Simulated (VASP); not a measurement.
Li2O:

```
Li O
1.0
     0.00000    2.28637    2.28637
     2.28637    0.00000    2.28637
     2.28637    2.28637    0.00000
Li O
2 1
Direct
  0.25000 0.25000 0.25000
  0.75000 0.75000 0.75000
  0.00000 0.00000 0.00000
```

Program: VASP 6.6.1. Alike in all runs: task single point; potentials or basis VASP PAW PBE potentials, release 64 (Li_sv, O); no spin polarisation; cell as given; smearing gaussian 0.01 eV.

Problem. Order these runs on this cell by their pressure, lowest first.
A. level r2SCAN+D3(BJ); k mesh 6 × 6 × 6; cutoff (eV) 830
B. level r2SCAN+rVV10; k mesh 6 × 6 × 6; cutoff (eV) 830
C. level PBE; k mesh 4 × 4 × 4; cutoff (eV) 750

Solution. A (-2.4 GPa), B (-0.4 GPa), C (2.7 GPa).

Caveats: some runs use coarse meshes; the PAW data sets were made with another functional, which shifts forces and pressure a little (at least some runs).

Timing: 3 timed runs behind this (inputs of 3 atoms) took 3.6 to 48 s of wall time each, on one MPI rank of AMD EPYC 9R45 (Zen 5). The hosts were shared, so the times are rough.
